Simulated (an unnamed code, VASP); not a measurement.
**C: VASP beside the unnamed code**

```
CELL_PARAMETERS angstrom
0.00000 1.76587 1.76587
1.76587 0.00000 1.76587
1.76587 1.76587 0.00000
ATOMIC_POSITIONS crystal
C 0.87500 0.87500 0.87500
C 0.12500 0.12500 0.12500
```

Alike in both runs: functional LDA; k mesh 20 × 20 × 20; occupations fermi-dirac, width 0.08 eV; no spin polarisation.

The unnamed code relaxed the structure, and its values are those at the end. VASP's run is a single point on that final structure, the one shown.

|  | VASP | unnamed code |
| --- | --- | --- |
| version | VASP 6.6.1 | unnamed code |
| potentials or method | VASP PAW LDA potentials, release 64 (C_h) | PAW with the unnamed code's default frozen-core files, scalar-relativistic |
| plane-wave cutoff (eV) | 1300 | 420 |
| valence electrons in the cell | 8 | 8 |

```csv
,VASP,unnamed code,unnamed code less VASP
pressure (GPa),0.9,0.0,-0.92
```

LDA's correlation is that of Perdew and Zunger in VASP and of Perdew and Wang (1992) in the unnamed code.

Run times:

|  | VASP | unnamed code |
| --- | --- | --- |
| wall time | not given | 12 s |
| run on | 1 core | 1 thread |
| processor | AMD EPYC 7R13 (Zen 3) | Arm Neoverse V1 |
| launch command | `mpirun -np 1 vasp_std > vasp.out` | `dft run input.yaml --threads 1 --pin off --max-ram 2048MiB --backend cpu --events-out ev --progress --plain --runs-dir out` |

Each time is that of a single run on a shared host, so it is rough. The unnamed code's time covers its whole relaxation, of 7 steps. The unnamed code was a development build. These times show the scale of the cost.
